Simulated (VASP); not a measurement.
# Ti3Al (Fm-3m) in VASP: notebook

The runs below take Ti3Al through single point, with PBEsol.

Program: VASP 6.6.1. These are calculated values, not measurements. Logs are shortened: lines on timing, memory, paths and dates and some standing lists are left out, and cuts for length are marked.

### 1 The cell of the first run

It takes space group Fm-3m (No. 225, cubic). Conventional cell: a = 6.512 Å, b = 6.512 Å, c = 6.512 Å, α = 90.00°, β = 90.00°, γ = 90.00°. Within 3.7 Å of Ti (site symmetry -43m) lie 10 Ti at 2.82 to 3.26 Å and 4 Al at 2.82 Å. Within 3.7 Å of Ti (site symmetry m-3m) lie 8 Ti at 2.82 Å and 6 Al at 3.26 Å. Within 3.7 Å of Al (site symmetry m-3m) lie 14 Ti at 2.82 to 3.26 Å.

### 2 Single point, PBEsol (17.26 Å³/atom)

INCAR reads:

```
SYSTEM = Ti3Al
PREC = Accurate
ENCUT = 520
EDIFF = 1E-7
ISMEAR = 0
SIGMA = 0.15
LREAL = .False.
LASPH = .True.
NELM = 60
ALGO = Fast
ISIF = 2
LWAVE = .False.
LCHARG = .False.
GGA = PS
NBANDS = 28
```

KPOINTS reads:

```
regular mesh
0
Gamma
  12 12 12
  0 0 0
```

POSCAR reads:

```
Ti3Al
1.0
    0.0000000000      3.2562326158      3.2562326158
    3.2562326158      0.0000000000      3.2562326158
    3.2562326158      3.2562326158      0.0000000000
Ti Al
3 1
Direct
    0.7500000000      0.7500000000      0.7500000000
    0.2500000000      0.2500000000      0.2500000000
    0.0000000000      0.0000000000      0.0000000000
    0.5000000000      0.5000000000      0.5000000000
```

Potentials or basis: VASP PAW PBE potentials, release 64 (Ti_sv, Al).

Started as:

```sh
$ cat potpaw_PBE.64/Ti_sv/POTCAR potpaw_PBE.64/Al/POTCAR > POTCAR
$ mpirun -np 1 vasp_std > vasp.out
```

OUTCAR:

```text
SYSTEM = Ti3Al
   PREC = Accurate
   ENCUT = 520
   EDIFF = 1E-7
   ISMEAR = 0
   LREAL = .False.
   LASPH = .True.
   NELM = 60
   ISIF = 2
   GGA = PS

 ion  position               nearest neighbor table
   1  0.750  0.750  0.750-   4 2.82   4 2.82   4 2.82   3 2.82   4 2.82   3 2.82   3 2.82   3 2.82

   2  0.250  0.250  0.250-   3 2.82   3 2.82   3 2.82   3 2.82   4 2.82   4 2.82   4 2.82   4 2.82

   3  0.000  0.000  0.000-   1 2.82   1 2.82   1 2.82   1 2.82   2 2.82   2 2.82   2 2.82   2 2.82

   4  0.500  0.500  0.500-   2 2.82   2 2.82   2 2.82   1 2.82   2 2.82   1 2.82   1 2.82   1 2.82

  LATTYP: Found a face centered cubic cell.
 ALAT       =     6.5124652316

  Lattice vectors:

 A1 = (   0.0000000000,   3.2562326158,   3.2562326158)
 A2 = (   3.2562326158,   0.0000000000,   3.2562326158)
 A3 = (   3.2562326158,   3.2562326158,   0.0000000000)

Analysis of symmetry for initial positions (statically):
=====================================================================
 Subroutine PRICEL returns:
 Original cell was already a primitive cell.

 Routine SETGRP: Setting up the symmetry group for a
 face centered cubic supercell.

 Subroutine GETGRP returns: Found 48 space group operations
 (whereof 48 operations were pure point group operations)
 out of a pool of 48 trial point group operations.

The static configuration has the point symmetry O_h .

Analysis of symmetry for dynamics (positions and initial velocities):
=====================================================================
 Subroutine PRICEL returns:
 Original cell was already a primitive cell.

 Routine SETGRP: Setting up the symmetry group for a
 face centered cubic supercell.

 Subroutine GETGRP returns: Found 48 space group operations
 (whereof 48 operations were pure point group operations)
 out of a pool of 48 trial point group operations.

The dynamic configuration has the point symmetry O_h .

 Subroutine INISYM returns: Found 48 space group operations
 (whereof 48 operations are pure point group operations),
 and found     1 'primitive' translations

----------------------------------------------------------------------------------------

                                     Primitive cell

  volume of cell :      69.0520

  direct lattice vectors                    reciprocal lattice vectors
     0.000000000  3.256232616  3.256232616    -0.153551683  0.153551683  0.153551683
     3.256232616  0.000000000  3.256232616     0.153551683 -0.153551683  0.153551683
     3.256232616  3.256232616  0.000000000     0.153551683  0.153551683 -0.153551683

  length of vectors
     4.605008328  4.605008328  4.605008328     0.265959317  0.265959317  0.265959317

  position of ions in fractional coordinates (direct lattice)
     0.750000000  0.750000000  0.750000000
     0.250000000  0.250000000  0.250000000
     0.000000000  0.000000000  0.000000000
     0.500000000  0.500000000  0.500000000

  ion indices of the primitive-cell ions
   primitive index   ion index
                 1           1
                 2           2
                 3           3
                 4           4

----------------------------------------------------------------------------------------

 KPOINTS: regular mesh

Automatic generation of k-mesh.
 Grid dimensions read from file:
 generate k-points for:   12   12   12

 Generating k-lattice:

  Cartesian coordinates                     Fractional coordinates (reciprocal lattice)
    -0.012795974  0.012795974  0.012795974     0.083333333  0.000000000  0.000000000
     0.012795974 -0.012795974  0.012795974     0.000000000  0.083333333  0.000000000
     0.012795974  0.012795974 -0.012795974     0.000000000  0.000000000  0.083333333

  Length of vectors
     0.022163276  0.022163276  0.022163276

  Shift w.r.t. Gamma in fractional coordinates (k-lattice)
     0.000000000  0.000000000  0.000000000

 Subroutine IBZKPT returns following result:
 ===========================================

 Found     72 irreducible k-points:

 Following reciprocal coordinates:
            Coordinates               Weight
  0.000000  0.000000  0.000000      1.000000
  0.083333  0.000000  0.000000      8.000000
  0.166667  0.000000  0.000000      8.000000
  0.250000  0.000000  0.000000      8.000000
  0.333333  0.000000  0.000000      8.000000
  0.416667  0.000000  0.000000      8.000000
[... 16 lines left out ...]
  0.500000  0.166667  0.000000     24.000000
 -0.416667  0.166667  0.000000     24.000000
 [... further k-points ...]
   k-points           NKPTS =     72   k-points in BZ     NKDIM =     72   number of bands    NBANDS=     28
   number of dos      NEDOS =    301   number of ions     NIONS =      4
   total plane-waves  NPLWV =  46656
   dimension x,y,z NGX =    36 NGY =   36 NGZ =   36
   dimension x,y,z NGXF=    72 NGYF=   72 NGZF=   72
   ions per type =               3   1
   NGX,Y,Z   is equivalent  to a cutoff of  13.00, 13.00, 13.00 a.u.
   NGXF,Y,Z  is equivalent  to a cutoff of  25.99, 25.99, 25.99 a.u.
 SYSTEM =  Ti3Al
   PREC   = accura    normal or accurate (medium, high low for compatibility)
   ISTART =      0    job   : 0-new  1-cont  2-samecut
   ICHARG =      2    charge: 1-file 2-atom 10-const
   ISPIN  =      1    spin polarized calculation?
   LNONCOLLINEAR =      F non collinear calculations
   LSORBIT =      F    spin-orbit coupling
   LASPH  =      T    aspherical Exc in radial PAW
   ENCUT  =  520.0 eV  38.22 Ry    6.18 a.u.   8.56  8.56  8.56*2*pi/ulx,y,z
   NELM   =     60;   NELMIN=  2; NELMDL= -5     # of ELM steps
   EDIFF  = 0.1E-06   stopping-criterion for ELM
   LREAL  =      F    real-space projection
   EDIFFG = 0.1E-05   stopping-criterion for IOM
   NSW    =      0    number of steps for IOM
   IBRION =     -1    ionic relax: 0-MD 1-quasi-New 2-CG
   NFREE  =      0    steps in history (QN), initial steepest desc. (CG)
   ISIF   =      2    stress and relaxation
   ISYM   =      2    0-nonsym 1-usesym 2-fastsym
   POTIM  = 0.5000    time-step for ionic-motion
   TEBEG  =    0.0;   TEEND  =   0.0 temperature during run
   PSTRESS=    0.0 pullay stress
   NELECT =      39.0000    total number of electrons
   NUPDOWN=      -1.0000    fix difference up-down
   EMIN   =  10.00;   EMAX   =-10.00  energy-range for DOS
   EFERMI =   0.00;   METHOD = LEGACY
   ISMEAR =     0;   SIGMA  =   0.15  broadening in eV -4-tet -1-fermi 0-gaus
   EFERMI_NEDOS =   21; number of points for ismear=-14 and -15
   IALGO  =     68    algorithm
   IMIX   =      4    mixing-type and parameters
     AMIX     =   0.40;   BMIX     =  1.00
     AMIX_MAG =   1.60;   BMIX_MAG =  1.00
  volume/ion in A,a.u.               =      17.26       116.50
  Fermi-wavevector in a.u.,A,eV,Ry     =   1.353228  2.557230 24.915339  1.831226
  Thomas-Fermi vector in A             =   2.480501
   LORBIT       =      0    0 simple, 1 ext, 2 COOP (PROOUT), +10 PAW based schemes
   GGA     = PS    functional components
   LHFCALC =     F    Hartree Fock is set to
   AEXX    =    0.0000 exact exchange contribution
   IVDW    =     0    specifies the selected vdW correction
   LEPSILON=     F    determine dielectric tensor
   LRPA    =     F    only Hartree local field effects (RPA)
 non-spin polarized calculation
 RMM-DIIS sequential band-by-band and
 Gauss-broadening in eV      SIGMA  =   0.15
  energy-cutoff  :      520.00
  volume of cell :       69.05
 maximum number of plane-waves:      1880
 NGX is ok and might be reduce to    36

 number of electron      38.9999995 magnetization

 Free energy of the ion-electron system (eV)
  ---------------------------------------------------
  ext. energy  EPLUGINS =         0.00000000
  ---------------------------------------------------
  free energy    TOTEN  =       -29.62244567 eV

  energy without entropy =      -29.52944665  energy(sigma->0) =      -29.57594616

 E-fermi :   7.7412     XC(G=0): -11.2715

 val. band max:        7.7404442345   @ k =   0.5000   0.2500   0.0833
 cond. band min:       7.7469390044   @ k =   0.0833   0.0000   0.0000
 fundamental gap:      0.0064947698
 Fermi energy:         7.7411595549

 k-point     1 :       0.0000    0.0000    0.0000
  band No.  band energies     occupation
      1     -48.6828      2.00000
      2     -48.6268      2.00000
      3     -48.3824      2.00000
      4     -25.0574      2.00000
      5     -25.0574      2.00000
      6     -25.0574      2.00000
[... 20 lines left out ...]
     27      10.7128      0.00000
     28      11.9457      0.00000

 k-point     2 :       0.0833    0.0000    0.0000
  band No.  band energies     occupation
      1     -48.6812      2.00000
      2     -48.6274      2.00000
      3     -48.3835      2.00000
      4     -25.0863      2.00000
      5     -25.0734      2.00000
      6     -25.0734      2.00000
[... 20 lines left out ...]
     27      10.7312      0.00000
     28      12.0193      0.00000

 k-point     3 :       0.1667    0.0000    0.0000
  band No.  band energies     occupation
      1     -48.6766      2.00000
      2     -48.6289      2.00000
      3     -48.3866      2.00000
      4     -25.1072      2.00000
      5     -25.0903      2.00000
      6     -25.0903      2.00000
[... 20 lines left out ...]
     27      10.7415      0.00000
     28      11.5086      0.00000

 k-point     4 :       0.2500    0.0000    0.0000
  band No.  band energies     occupation
      1     -48.6698      2.00000
      2     -48.6315      2.00000
      3     -48.3910      2.00000
      4     -25.1160      2.00000
      5     -25.1054      2.00000
      6     -25.1054      2.00000
[... 578 lines left out ...]
     27      10.5169      0.00000
     28      10.5768      0.00000

 k-point    23 :       0.5000    0.1667    0.0000
  band No.  band energies     occupation
      1     -48.6497      2.00000
      2     -48.6406      2.00000
      3     -48.4021      2.00000
      4     -25.1536      2.00000
      5     -25.1437      2.00000
      6     -25.0962      2.00000
[... 20 lines left out ...]
     27      10.4782      0.00000
     28      10.5875      0.00000

 k-point    24 :      -0.4167    0.1667    0.0000
  band No.  band energies     occupation
      1     -48.6479      2.00000
      2     -48.6421      2.00000
      3     -48.4024      2.00000
      4     -25.1452      2.00000
      5     -25.1451      2.00000
      6     -25.0970      2.00000
[... 20 lines left out ...]
     27      10.5407      0.00000
     28      10.5710      0.00000

 [... further k-points ...]

------------------------ aborting loop because EDIFF is reached ----------------------------------------

  FORCE on cell =-STRESS in cart. coord.  units (eV):
  Direction    XX          YY          ZZ          XY          YZ          ZX
  --------------------------------------------------------------------------------------
  -------------------------------------------------------------------------------------
  Total       -3.0167774     -3.0167774     -3.0167774      0.0000000      0.0000000      0.0000000
  in kB      -69.9967025    -69.9967025    -69.9967025      0.0000000      0.0000000      0.0000000
  external PRESSURE =     -69.9967025 kB  Pullay stress =       0.0000000 kB

 VOLUME and BASIS-vectors are now :
 -----------------------------------------------------------------------------
  energy-cutoff  :      520.00
  volume of cell :       69.05
      direct lattice vectors                 reciprocal lattice vectors
     0.000000000  3.256232616  3.256232616    -0.153551683  0.153551683  0.153551683
     3.256232616  0.000000000  3.256232616     0.153551683 -0.153551683  0.153551683
     3.256232616  3.256232616  0.000000000     0.153551683  0.153551683 -0.153551683

 POSITION                                       TOTAL-FORCE (eV/Angst)
 -----------------------------------------------------------------------------------
      4.88435      4.88435      4.88435         0.000000     -0.000000      0.000000
      1.62812      1.62812      1.62812        -0.000000      0.000000      0.000000
      0.00000      0.00000      0.00000        -0.000000      0.000000     -0.000000
      3.25623      3.25623      3.25623        -0.000000      0.000000     -0.000000
 -----------------------------------------------------------------------------------
    total drift:                                0.000000      0.000000      0.000000

  FREE ENERGIE OF THE ION-ELECTRON SYSTEM (eV)
  ---------------------------------------------------
  free  energy   TOTEN  =       -29.6224456687 eV

  energy  without entropy=      -29.5294466510  energy(sigma->0) =      -29.57594616
```

Run time: 7 min. Hardware: 1 thread of AMD EPYC 9R45 (Zen 5), shared host; peak memory 0.25 GiB.

Results:

```yaml
Free_energy: -29.6224 eV
Pressure: -7.0 GPa
Band_gap_on_the_k_mesh: zero (an odd number of electrons rules out a gap without spin polarisation)
```

Levels at points of the mesh, in eV from the Fermi level:
| k point | band 16 | band 17 | band 18 | band 19 | band 20 | band 21 | band 22 | band 23 |
| --- | --- | --- | --- | --- | --- | --- | --- | --- |
| (0.00, 0.00, 0.00) | -1.64 | -1.56 | -1.56 | 0.02 | 0.02 | 0.02 | 2.20 | 2.20 |
| (0.50, 0.00, 0.00) | -1.80 | -0.36 | -0.28 | -0.28 | -0.05 | -0.05 | 0.75 | 0.99 |
| (0.50, 0.50, 0.00) | -1.88 | -0.61 | -0.61 | -0.08 | -0.07 | -0.07 | 1.13 | 1.16 |

Caveat: the cell stands under tension; the PAW data sets were made with another functional, which shifts forces and pressure a little.

### 3 Single point, PBEsol (18.28 Å³/atom)

This run uses another cell than the first one, of 18.28 Å³/atom.

INCAR reads:

```
SYSTEM = Ti3Al
ALGO     = Fast           ! electronic algorithm
EDIFF    = 1E-7           ! SCF threshold, eV
ENCUT    = 520            ! plane-wave cutoff, eV
GGA      = PS             ! functional
ISIF     = 2              ! what is computed and relaxed
ISMEAR   = 0              ! smearing method
LASPH    = .True.         ! aspherical terms in the spheres
LCHARG   = .False.        ! write CHGCAR
LREAL    = .False.        ! projectors in reciprocal space
LWAVE    = .False.        ! write WAVECAR
NBANDS   = 28             ! bands
NELM     = 60             ! most SCF steps
PREC     = Accurate       ! precision mode
SIGMA    = 0.15           ! smearing width, eV
```

KPOINTS reads:

```
k-points
0
Gamma
  12 12 12
  0 0 0
```

POSCAR reads:

```
Ti3Al
1.0
    0.0000000000      3.3188998145      3.3188998145
    3.3188998145      0.0000000000      3.3188998145
    3.3188998145      3.3188998145      0.0000000000
Ti Al
3 1
Direct
    0.7500000000      0.7500000000      0.7500000000
    0.2500000000      0.2500000000      0.2500000000
    0.0000000000      0.0000000000      0.0000000000
    0.5000000000      0.5000000000      0.5000000000
```

Potentials or basis: VASP PAW PBE potentials, release 64 (Ti_sv, Al).

Started as:

```sh
$ cat potpaw_PBE.64/Ti_sv/POTCAR potpaw_PBE.64/Al/POTCAR > POTCAR
$ mpirun -np 1 vasp_std > vasp.out
```

It took 6.8 min on 1 thread of AMD EPYC 9R45 (Zen 5), shared host; peak memory 0.25 GiB.

It converged, with:

```yaml
Free_energy: -29.3837 eV
Pressure: -11.7 GPa
Band_gap_on_the_k_mesh: zero (an odd number of electrons rules out a gap without spin polarisation)
```

Levels at points of the mesh, in eV from the Fermi level:
```
           k point  band 17  band 18  band 19  band 20  band 21  band 22
(0.00, 0.00, 0.00)    -1.42    -1.42     0.01     0.01     0.01     2.05
(0.50, 0.00, 0.00)    -0.34    -0.25    -0.25    -0.05    -0.05     0.67
(0.50, 0.50, 0.00)    -0.64    -0.64    -0.05    -0.05    -0.04     1.06
```

Caveat: the cell stands under tension; the PAW data sets were made with another functional, which shifts forces and pressure a little.
